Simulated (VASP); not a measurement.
Write the native input for VASP 6.6.1 that does the following.

```
Task                   : single point
Functional             : PBE
Potentials or basis    : VASP PAW PBE potentials, release 64 (Bi_d, O)
Cutoff                 : 600 eV
k mesh                 : 1 × 3 × 2
Occupations            : fermi-dirac, width 0.051704 eV
Spin                   : no spin polarisation
Dipole correction      : no
Further INCAR settings : ALGO = Normal; EDIFF = 1e-06; NBANDS = 18; ISYM = 0
```

The structure of BiO lies in POSCAR:

```
BiO
1.0
    1.9998985427      1.1546419620      3.1223286876
   -1.9998985427      1.1546419620      3.1223286876
    0.0000000000     -2.3092839240      3.1223286876
Bi O
1 1
Direct
    0.0072720000      0.0072720000      0.0072720000
    0.2677280000      0.2677280000      0.2677280000
```

The input as run:

INCAR

```
PREC     = Accurate       # precision mode
ENCUT    = 600            # plane-wave cutoff, eV
EDIFF    = 1E-6           # SCF threshold, eV
ISMEAR   = -1             # smearing method
SIGMA    = 0.051703999572871064 # smearing width, eV
LREAL    = F              # projectors in reciprocal space
LASPH    = T              # aspherical terms in the spheres
NELM     = 120            # most SCF steps
ALGO     = Normal         # electronic algorithm
ISIF     = 2              # what is computed and relaxed
LWAVE    = F              # write WAVECAR
LCHARG   = T              # write CHGCAR
GGA      = PE             # functional
LELF     = T              # ELF
LVHAR    = T            
ISYM     = 0            
NBANDS   = 18             # bands
GGA_COMPAT= F
```

KPOINTS

```
Automatic mesh
0
Gamma
  1 3 2
```

Potentials or basis: VASP PAW PBE potentials, release 64 (Bi_d, O).

Command:

```sh
$ cat potpaw_PBE.64/Bi_d/POTCAR potpaw_PBE.64/O/POTCAR > POTCAR
$ mpirun -np 1 vasp_std > vasp.out
```

Results of the run:

| Property | Result |
| --- | --- |
| Pressure | 0.5 GPa |
| Largest force | 1.132 eV/Å |
| Band gap on the k mesh | zero (an odd number of electrons rules out a gap without spin polarisation) |

Caveat: the k points lie up to 1.64 Å⁻¹ apart, too coarse for converged energies and pressures of a metal; spin-orbit coupling is left out, which moves the levels of the heavy elements; an odd number of electrons without spin polarisation forces a metal; a magnetic or distorted state may lie lower.

It took 5.9 s on 1 thread of Intel(R) Xeon(R) Platinum 8259CL CPU @ 2.50GHz (Skylake/Cascade Lake) (shared host), peak memory 0.17 GiB.
